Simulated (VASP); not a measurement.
# Ir in VASP: single point with PBE

Aim: the single point of Ir with PBE.

Everything below comes from runs of VASP 6.6.1. Logs are shortened: lines on timing, memory, paths and dates and some standing lists are left out, and cuts for length are marked.

## (1) The cell of the first run

The cell holds a slab with vacuum, 5 atoms: a = 2.737 Å, b = 2.737 Å, c = 15.939 Å, α = 90.00°, β = 90.00°, γ = 120.00°.

## (2) Single point, PBE

Input file INCAR:

```
PREC = Accurate
ENCUT = 400
EDIFF = 1E-6
ISMEAR = 0
SIGMA = 0.1
LREAL = False
LASPH = True
NELM = 120
ALGO = Normal
ISIF = 2
LWAVE = False
LCHARG = False
LDIPOL = True
IDIPOL = 3
DIPOL = 0.5 0.5 0.500
GGA = PE
NBANDS = 30
GGA_COMPAT = False
NELMDL = -8
```

Input file KPOINTS:

```
regular mesh
0
Gamma
  15 15 1
```

Input file POSCAR:

```
Ir
1.0
    2.7369673410      0.0000000000      0.0000000000
   -1.3684836705      2.3702832466      0.0000000000
    0.0000000000      0.0000000000     15.9388979041
Ir
5
Direct
    0.6666666667      0.3333333333      0.2195885827
    0.3333333333      0.6666666667      0.3597942913
    0.0000000000      0.0000000000      0.5000000000
    0.6666666667      0.3333333333      0.6402057087
    0.3333333333      0.6666666667      0.7804114173
```

Potentials or basis: VASP PAW PBE potentials, release 64 (Ir).

On the command line:

```bash
$ cat potpaw_PBE.64/Ir/POTCAR > POTCAR
$ mpirun -np 1 vasp_std > vasp.out
```

OUTCAR:

```text
PREC = Accurate
   ENCUT = 400
   EDIFF = 1E-6
   ISMEAR = 0
   LREAL = False
   LASPH = True
   NELM = 120
   ISIF = 2
   GGA = PE
   NELMDL = -8

 ion  position               nearest neighbor table
   1  0.667  0.333  0.220-   2 2.74   2 2.74   2 2.74
   2  0.333  0.667  0.360-   1 2.74   1 2.74   1 2.74   3 2.74   3 2.74   3 2.74
   3  0.000  0.000  0.500-   2 2.74   4 2.74   2 2.74   4 2.74   4 2.74   2 2.74
   4  0.667  0.333  0.640-   5 2.74   5 2.74   5 2.74   3 2.74   3 2.74   3 2.74
   5  0.333  0.667  0.780-   4 2.74   4 2.74   4 2.74

  LATTYP: Found a hexagonal cell.
 ALAT       =     2.7369673410
 C/A-ratio  =     5.8235615988

  Lattice vectors:

 A1 = (   2.7369673410,   0.0000000000,   0.0000000000)
 A2 = (  -1.3684836705,   2.3702832466,   0.0000000000)
 A3 = (   0.0000000000,   0.0000000000,  15.9388979041)

Analysis of symmetry for initial positions (statically):
=====================================================================
 Subroutine PRICEL returns:
 Original cell was already a primitive cell.

 Routine SETGRP: Setting up the symmetry group for a
 hexagonal supercell.

 Subroutine GETGRP returns: Found 12 space group operations
 (whereof 12 operations were pure point group operations)
 out of a pool of 24 trial point group operations.

The static configuration has the point symmetry D_3d.

Analysis of symmetry for dynamics (positions and initial velocities):
=====================================================================
 Subroutine PRICEL returns:
 Original cell was already a primitive cell.

 Routine SETGRP: Setting up the symmetry group for a
 hexagonal supercell.

 Subroutine GETGRP returns: Found 12 space group operations
 (whereof 12 operations were pure point group operations)
 out of a pool of 24 trial point group operations.

The dynamic configuration has the point symmetry D_3d.

 Subroutine INISYM returns: Found 12 space group operations
 (whereof 12 operations are pure point group operations),
 and found     1 'primitive' translations

----------------------------------------------------------------------------------------

                                     Primitive cell

  volume of cell :     103.4018

  direct lattice vectors                    reciprocal lattice vectors
     2.736967341  0.000000000  0.000000000     0.365367896  0.210945253  0.000000000
    -1.368483671  2.370283247  0.000000000     0.000000000  0.421890507  0.000000000
     0.000000000  0.000000000 15.938897904     0.000000000  0.000000000  0.062739595

  length of vectors
     2.736967341  2.736967341 15.938897904     0.421890507  0.421890507  0.062739595

[... 96 lines left out ...]
   PSTRESS=    0.0 pullay stress
   NELECT =      45.0000    total number of electrons
   NUPDOWN=      -1.0000    fix difference up-down
   EMIN   =  10.00;   EMAX   =-10.00  energy-range for DOS
   EFERMI =   0.00;   METHOD = LEGACY
   ISMEAR =     0;   SIGMA  =   0.10  broadening in eV -4-tet -1-fermi 0-gaus
   EFERMI_NEDOS =   21; number of points for ismear=-14 and -15
   IALGO  =     38    algorithm
   IMIX   =      4    mixing-type and parameters
     AMIX     =   0.40;   BMIX     =  1.00
     AMIX_MAG =   1.60;   BMIX_MAG =  1.00
  volume/ion in A,a.u.               =      20.68       139.56
  Fermi-wavevector in a.u.,A,eV,Ry     =   1.240613  2.344418 20.941003  1.539120
  Thomas-Fermi vector in A             =   2.375046
   LORBIT       =      0    0 simple, 1 ext, 2 COOP (PROOUT), +10 PAW based schemes
   GGA     = PE    functional components
   LHFCALC =     F    Hartree Fock is set to
   AEXX    =    0.0000 exact exchange contribution
   IVDW    =     0    specifies the selected vdW correction
   LEPSILON=     F    determine dielectric tensor
   LRPA    =     F    only Hartree local field effects (RPA)
 non-spin polarized calculation
 Gauss-broadening in eV      SIGMA  =   0.10
  energy-cutoff  :      400.00
  volume of cell :      103.40
 maximum number of plane-waves:      1923
 NGX is ok and might be reduce to    18

 number of electron      45.0000003 magnetization

 dipolmoment           0.000000      0.000000      0.000000 electrons x Angstroem

 Free energy of the ion-electron system (eV)
  ---------------------------------------------------
  ext. energy  EPLUGINS =         0.00000000
  ---------------------------------------------------
  free energy    TOTEN  =       -42.40451596 eV

  energy without entropy =      -42.37721609  energy(sigma->0) =      -42.39086603

 E-fermi :   5.2666     XC(G=0): -10.7181

 val. band max:        5.2613835664   @ k =   0.2667  -0.0000   0.0000
 cond. band min:       5.2675987533   @ k =   0.3333   0.1333   0.0000
 fundamental gap:      0.0062151869
 Fermi energy:         5.2666171263

 k-point     1 :       0.0000    0.0000    0.0000
  band No.  band energies     occupation
      1      -5.1500      2.00000
      2      -4.1054      2.00000
      3      -2.9215      2.00000
      4      -2.2994      2.00000
      5      -2.2336      2.00000
      6       1.3120      2.00000
[... 781 lines left out ...]
     29      10.7434      0.00000
     30      11.2442      0.00000

 [... further k-points ...]

------------------------ aborting loop because EDIFF is reached ----------------------------------------

 vacuum level on the upper side and lower side of the slab       (xc-potential included)        -1.788        -1.788

  FORCE on cell =-STRESS in cart. coord.  units (eV):
  Direction    XX          YY          ZZ          XY          YZ          ZX
  --------------------------------------------------------------------------------------
  -------------------------------------------------------------------------------------
  Total       -4.3544827     -4.3544827     -2.5106077      0.0000000      0.0000000      0.0000000
  in kB      -67.4712875    -67.4712875    -38.9010465      0.0000000      0.0000000      0.0000000
  external PRESSURE =     -57.9478739 kB  Pullay stress =       0.0000000 kB

 VOLUME and BASIS-vectors are now :
 -----------------------------------------------------------------------------
  energy-cutoff  :      400.00
  volume of cell :      103.40
      direct lattice vectors                 reciprocal lattice vectors
     2.736967341  0.000000000  0.000000000     0.365367896  0.210945253  0.000000000
    -1.368483671  2.370283247  0.000000000     0.000000000  0.421890507  0.000000000
     0.000000000  0.000000000 15.938897904     0.000000000  0.000000000  0.062739595

 POSITION                                       TOTAL-FORCE (eV/Angst)
 -----------------------------------------------------------------------------------
      1.36848      0.79009      3.50000        -0.000000      0.000000      0.451488
     -0.00000      1.58019      5.73472         0.000000      0.000000     -0.341836
      0.00000      0.00000      7.96945         0.000000      0.000000      0.000000
      1.36848      0.79009     10.20417        -0.000000      0.000000      0.341836
     -0.00000      1.58019     12.43890         0.000000     -0.000000     -0.451488
 -----------------------------------------------------------------------------------
    total drift:                               -0.000000      0.000000      0.000000

  FREE ENERGIE OF THE ION-ELECTRON SYSTEM (eV)
  ---------------------------------------------------
  free  energy   TOTEN  =       -42.4045159640 eV

  energy  without entropy=      -42.3772160866  energy(sigma->0) =      -42.39086603

 vacuum level on the upper side and lower side of the slab         9.022         9.022
```

OSZICAR:

```text
N       E                     dE             d eps       ncg     rms          rms(c)
DAV:   1     0.404173583562E+03    0.40417E+03   -0.16952E+04  1620   0.115E+03
DAV:   2    -0.180818357626E+02   -0.42226E+03   -0.39254E+03  1662   0.397E+02
DAV:   3    -0.442907736774E+02   -0.26209E+02   -0.23966E+02  2116   0.985E+01
[... 14 lines left out ...]
DAV:  18    -0.424045669592E+02    0.15255E-03   -0.20527E-04  2340   0.131E-01    0.855E-02
DAV:  19    -0.424045229007E+02    0.44058E-04   -0.10028E-04  2468   0.717E-02    0.198E-02
DAV:  20    -0.424045189984E+02    0.39024E-05   -0.30931E-05  2392   0.381E-02    0.183E-02
DAV:  21    -0.424045169059E+02    0.20925E-05   -0.49183E-06  1290   0.244E-02    0.567E-03
DAV:  22    -0.424045159640E+02    0.94185E-06   -0.13620E-06  1092   0.753E-03
   1 F= -.42404516E+02 E0= -.42390866E+02  d E =-.272999E-01
```

stdout:

```text
POSCAR found type information on POSCAR Ir
 POSCAR found :  1 types and       5 ions
 scaLAPACK will be used
 LDA part: xc-table for (Slater+PW92), standard interpolation
 POSCAR, INCAR and KPOINTS ok, starting setup
 FFT: planning ... GRIDC
 FFT: planning ... GRID_SOFT
 FFT: planning ... GRID
 WAVECAR not read
 entering main loop
```

Run time: 1.9 min. Hardware: 1 thread of Intel Xeon 8481C, shared host; peak memory 0.2 GiB.

Results:

| Quantity | Value |
| --- | --- |
| Free energy | -42.4045 eV |
| Largest force | 0.451 eV/Å |
| Band gap on the k mesh | zero (an odd number of electrons rules out a gap without spin polarisation) |

Forces on the atoms (eV/Å):
```
Ir   0.000  0.000  0.451
Ir   0.000  0.000 -0.342
Ir   0.000  0.000  0.000
Ir   0.000  0.000  0.342
Ir   0.000  0.000 -0.451
```

Caveat: spin-orbit coupling is left out, which moves the levels of the heavy elements.
